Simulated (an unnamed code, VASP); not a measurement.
## Bi: VASP beside the unnamed code

```
Bi
1.0
    -1.99980    1.99980    1.99980
     1.99980   -1.99980    1.99980
     1.99980    1.99980   -1.99980
Bi
1
Direct
  0.00000 0.00000 0.00000
```

Alike in both runs: task single point; functional r2SCAN; k mesh 16 × 16 × 16; occupations gaussian, width 0.1 eV; no spin polarisation.

|  | VASP | unnamed code |
| --- | --- | --- |
| version | VASP 6.6.1 | unnamed code |
| potentials or method | VASP PAW PBE potentials, release 64 (Bi_d) | scalar-relativistic, plane waves, PAW |
| plane-wave cutoff (eV) | 520 | 500 |
| valence electrons in the cell | 15 | 15 |

```tsv
	VASP	unnamed code	unnamed code less VASP
gap on the k mesh at the Fermi level (eV)	none	none	-
pressure (GPa)	-1.5	-1.5	+0.02
```

VASP's potentials were made for PBE, not for r2SCAN. A gap of «none» marks a metal or a gap that the smearing closes.

Neither program's run includes spin-orbit coupling.

Cost of the runs:

- unnamed code: 9.6 s of wall time on 1 thread of an Intel Xeon Platinum 8259CL (Skylake/Cascade Lake), started by `dft run input.yaml --threads 1 --pin off --max-ram 2560MiB --backend cpu --events-out ev --progress --plain --runs-dir out`.

Each run was timed once on a host shared with other jobs, which can slow it. A run may also have computed things that aren't shown. The unnamed code was a development build.
